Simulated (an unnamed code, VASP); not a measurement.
Two plane-wave programs on GaN

POSCAR

```
GaN
1.0
   -2.2489367689     -2.2489367689      0.0000000000
    2.2489367689     -2.2489367689      0.0000000000
    0.0000000000      0.0000000000     14.9957470756
Ga N
4 4
Direct
    0.5000000000      0.5000000000      0.1124787293
    0.0000000000      0.0000000000      0.2624503685
    0.5000000000      0.5000000000      0.4124220076
    0.0000000000      0.0000000000      0.5623936467
    0.5000000000      0.0000000000      0.1874645489
    0.0000000000      0.5000000000      0.3374361880
    0.5000000000      0.0000000000      0.4874078272
    0.0000000000      0.5000000000      0.0374929098
```

INCAR.step1

```
SYSTEM = GaN
PREC = Accurate ; ENCUT = 520
ISMEAR = 0 ; SIGMA = 0.05
LREAL = .False. ; LASPH = .True.
NELM = 60 ; NBANDS = 46
GGA = PE ; ALGO = Normal
EDIFF = 1E-4 ; LWAVE = .True.
LCHARG = .False.
```

File INCAR.step2:

```
SYSTEM = GaN
PREC = Accurate ; ENCUT = 520
EDIFF = 1E-6 ; ISMEAR = 0
SIGMA = 0.05 ; LREAL = .False.
LASPH = .True. ; NELM = 60
ALGO = Normal ; ISIF = 2
LWAVE = .False. ; LCHARG = .True.
METAGGA = R2SCAN ; LMIXTAU = .True.
LELF = .True. ; LVHAR = .True.
NBANDS = 46 ; ISTART = 1
```

Contents of KPOINTS:

```
regular mesh
0
Gamma
  8 8 3
  0 0 0
```

Input for the unnamed code:

```yaml
crystal:
  lattice:
    - [-2.2489367689, -2.2489367689, 0.0]
    - [2.2489367689, -2.2489367689, 0.0]
    - [0.0, 0.0, 14.9957470756]
  atoms:
    - { symbol: Ga, position: [0.5, 0.5, 0.1124787293] }
    - { symbol: Ga, position: [0.0, 0.0, 0.2624503685] }
    - { symbol: Ga, position: [0.5, 0.5, 0.4124220076] }
    - { symbol: Ga, position: [0.0, 0.0, 0.5623936467] }
    - { symbol: "N", position: [0.5, 0.0, 0.1874645489] }
    - { symbol: "N", position: [0.0, 0.5, 0.337436188] }
    - { symbol: "N", position: [0.5, 0.0, 0.4874078272] }
    - { symbol: "N", position: [0.0, 0.5, 0.0374929098] }
basis:
  ecutwfc: 500
kpoints:
  mp_grid: { grid: [8, 8, 3] }
hamiltonian:
  xc: r2scan
scf:
  occupations: { method: gaussian, width: 0.05 }
output:
  forces: true
  stress: true
  eigenvalues: true
  write_density: true
  write_potential: true
  elf: true
  volumetric_format: npy
```

Alike in both runs: task single point; functional r2SCAN; k mesh 8 × 8 × 3; occupations gaussian, width 0.05 eV; no spin polarisation.

|  | VASP | unnamed code |
| --- | --- | --- |
| version | VASP 6.6.1 | unnamed code |
| potentials or method | VASP PAW PBE potentials, release 64 (Ga_d, N), cutoff 520 eV | scalar-relativistic, plane waves, PAW |
| valence electrons in the cell | 72 | 72 |

```tsv
	VASP	unnamed code	unnamed code less VASP
gap on the k mesh at the Fermi level (eV)	0.03	0.04	+0.003
least direct gap on the mesh (eV)	0.10	0.10	+0.001
rms of the force components (eV/Å)	0.560	0.561	+0.0013
```

VASP's potentials were made for PBE, not for r2SCAN. Atom by atom the forces differ by 0.025 eV/Å (rms over components). The unnamed code's warnings: xc potential rough in thin density.

Run times:

|  | unnamed code | VASP |
| --- | --- | --- |
| wall time | 91 s | not given |
| run on | 2 threads | 1 core |
| processor | Intel Xeon at 2.5 GHz (Skylake/Cascade Lake) | Intel Xeon 6975P-C (Granite Rapids) |
| launch command | `dft run input.yaml --threads 2 --pin off --max-ram 5120MiB --backend cpu --events-out ev --progress --plain --runs-dir out` | `mpirun -np 1 vasp_std > vasp.out` |

Each run was timed once on a host shared with other jobs, which can slow it. A time includes anything else that the run computed. The unnamed code was a development build. These times show the scale of the cost.
